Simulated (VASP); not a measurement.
Wanted: the native input for a VASP 6.6.1 run.

| Property | Result |
| --- | --- |
| Task | single point |
| Functional | PBE |
| Potentials or basis | VASP PAW PBE potentials, release 64 (Sb, Ga_d) |
| Cutoff | 520 eV |
| k mesh | 6 × 6 × 6 |
| Occupations | gaussian, width 0.02 eV |
| Spin | no spin polarisation |
| Further INCAR settings | ALGO = Normal; EDIFF = 1e-07 |

The structure of GaSb lies in POSCAR:

```
GaSb
1.0
    0.0000000000      3.0590000000      3.0590000000
    3.0590000000      0.0000000000      3.0590000000
    3.0590000000      3.0590000000      0.0000000000
Sb Ga
1 1
Direct
    0.7535130000      0.7459370000      0.7504090000
    0.0001660000      0.0017710000     -0.0016480000
```

This cell differs from its parent crystal: atoms moved at random.

The input as run:

INCAR

```
SYSTEM = GaSb
PREC = Accurate
ENCUT = 520
EDIFF = 1E-7
ISMEAR = 0
SIGMA = 0.02
LREAL = .False.
LASPH = .True.
ALGO = Normal
NELM = 100
ISIF = 2
LWAVE = .False.
LCHARG = .False.
```

KPOINTS

```
k-points
0
Gamma
  6 6 6
```

Potentials or basis: VASP PAW PBE potentials, release 64 (Sb, Ga_d).

Run with:

```console
$ cat potpaw_PBE.64/Sb/POTCAR potpaw_PBE.64/Ga_d/POTCAR > POTCAR
$ mpirun -np 1 vasp_std > vasp.out
```

Results of the run:

| Quantity | Value |
| --- | --- |
| Pressure | 2.5 GPa |
| Largest force | 0.168 eV/Å |

Caveat: the cell differs from its parent crystal (atoms moved at random).

Run time: 70 s on 1 thread of Intel(R) Xeon(R) Platinum 8488C (Sapphire Rapids), on a shared host, peak memory 0.24 GiB.
